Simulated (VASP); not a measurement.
# ZnH6: single point with PBE

ZnH6:

```
CELL_PARAMETERS angstrom
5.56452 0.00000 0.00000
0.00000 5.56452 0.00000
0.00000 0.00000 5.56452
ATOMIC_POSITIONS crystal
Zn 0.00000 0.00000 0.00000
H 0.06741 0.50000 0.50000
H 0.50000 0.06741 0.50000
H 0.93259 0.50000 0.50000
H 0.50000 0.93259 0.50000
H 0.50000 0.50000 0.06741
H 0.50000 0.50000 0.93259
```

```yaml
Program: VASP 6.6.1
Task: single point
Functional: PBE
Potentials_or_basis: VASP PAW PBE potentials, release 64 (Zn, H)
Cutoff: 500 eV
k_mesh: 4 × 4 × 4
Occupations: gaussian, width 0.1 eV
Spin: no spin polarisation
```

```json
{"Pressure": "0.0 GPa", "Largest force": "0.010 eV/Å", "Band gap on the k mesh": "4.06 eV, direct"}
```

Forces on the atoms (eV/Å):
```
Zn   0.000  0.000  0.000
H   -0.010  0.000  0.000
H    0.000 -0.010  0.000
H    0.010  0.000  0.000
H    0.000  0.010  0.000
H    0.000  0.000 -0.010
H    0.000  0.000  0.010
```

Levels at points of the mesh, in eV from the valence-band top:
```csv
k point,band 6,band 7,band 8,band 9,band 10,band 11,band 12,band 13
"(0.00, 0.00, 0.00)",-4.35,-4.34,-4.34,-0.17,4.78,4.78,4.78,7.55
"(0.50, 0.00, 0.00)",-4.35,-4.35,-4.35,-0.22,4.50,5.43,5.43,6.37
"(0.50, 0.50, 0.00)",-4.35,-4.35,-4.34,-0.19,4.38,4.38,4.81,5.80
"(0.50, 0.50, 0.50)",-4.34,-4.34,-4.34,0.00,4.06,4.06,4.06,4.11
```

Wall time 53 s on 1 thread of Intel Xeon 8259CL (shared host), peak memory 0.26 GiB.

A k mesh can miss the band edges.
